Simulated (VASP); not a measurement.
Here is a VASP 6.6.1 calculation.

File INCAR:

```
PREC     = Accurate       # precision mode
ENCUT    = 520            # plane-wave cutoff, eV
EDIFF    = 1E-6           # SCF threshold, eV
ISMEAR   = -1             # smearing method
SIGMA    = 0.24           # smearing width, eV
LREAL    = Auto         
LASPH    = True           # aspherical terms in the spheres
NELM     = 100            # most SCF steps
ALGO     = Normal         # electronic algorithm
ISIF     = 2              # what is computed and relaxed
LWAVE    = False          # write WAVECAR
LCHARG   = True           # write CHGCAR
GGA      = PE             # functional
LELF     = True           # ELF
LVHAR    = True         
NBANDS   = 60             # bands
```

Contents of KPOINTS:

```
regular mesh
0
Gamma
  2 2 2
```

The input POSCAR:

```
Be
1.0
    6.9826430000      0.0000000000      0.0000000000
   -3.4913210000      6.0471460000      0.0000000000
    0.0000000000      0.0000000000      7.2945340000
Be
36
Direct
    0.0125432958      0.0211339366      0.0115154717
    0.1051727209      0.2452892654      0.2826225774
   -0.0149367952     -0.0187030378      0.5332211763
    0.0184490499      0.1861539311      0.7679860016
    0.0355176014      0.3704061387     -0.0087874016
    0.1460606743      0.6005146891      0.2677072997
    0.0922303950      0.3873066733      0.5284916076
    0.1316777799      0.6467348399      0.7713035541
    0.0324391061      0.6980483025      0.0403178599
    0.1614984519      0.9267512311      0.2668025127
   -0.0968084700      0.6201437835      0.5614614998
    0.1351192349      0.9503822134      0.7521522280
    0.3625817159     -0.0037869104     -0.0140790351
    0.4555580664      0.2692675189      0.2495018873
    0.3860666068      0.0074084535      0.5197453326
    0.4859730319      0.1664917632      0.7484096996
    0.3049906472      0.2927662074     -0.0312151537
    0.4696316919      0.5975876885      0.2573570841
    0.3574586087      0.2598746582      0.5326316938
    0.3483370706      0.5233873963      0.6948353384
    0.3688432320      0.6658512958     -0.0114332184
    0.5122185468      0.9190616532      0.2661581946
    0.3691264997      0.6915659056      0.4681724700
    0.5156560179      0.8664748627      0.7190726645
    0.6912711623      0.0654192904     -0.0780721565
    0.7706514257      0.2409070328      0.1800114990
    0.7177726442      0.0313205601      0.5010875266
    0.8161225757      0.3664207876      0.7806530205
    0.5776152688      0.2771390008      0.0205907601
    0.7817425359      0.5577341774      0.2264572350
    0.6832643810      0.3480319476      0.4706674888
    0.6034053538      0.4968790236      0.7765677698
    0.6450076890      0.6718541276      0.0251146955
    0.8035425991      0.9385419171      0.2461020814
    0.6516588549      0.6854142433      0.5277650361
    0.7868068867      0.8231817125      0.7752242981
```

Potentials or basis: VASP PAW PBE potentials, release 64 (Be).

Run with:

```bash
$ cat potpaw_PBE.64/Be/POTCAR > POTCAR
$ mpirun -np 1 vasp_std > vasp.out
```

Task: Predict the pressure.

Result: 3.0 GPa.

Task: What does it give for the band gap on the k mesh?

Result: Zero (bands 36 and 37 overlap by 0.52 eV).

Stress tensor (GPa, compression positive):
```
 7.17  2.64  3.65
 2.64  2.87  0.04
 3.65  0.04 -0.93
```

Caveat: the k points lie up to 0.52 Å⁻¹ apart, too coarse for converged energies and pressures of a metal; the atoms stand as in a frame of molecular dynamics; forces of over 1 eV/Å act on the atoms, so gaps and moduli don't describe the material at rest.

Timing: the PBE single point behind this (36 atoms in its input) took 7 min on one MPI rank of Intel Xeon 6975P-C (Granite Rapids). The host was shared, so the time is rough.
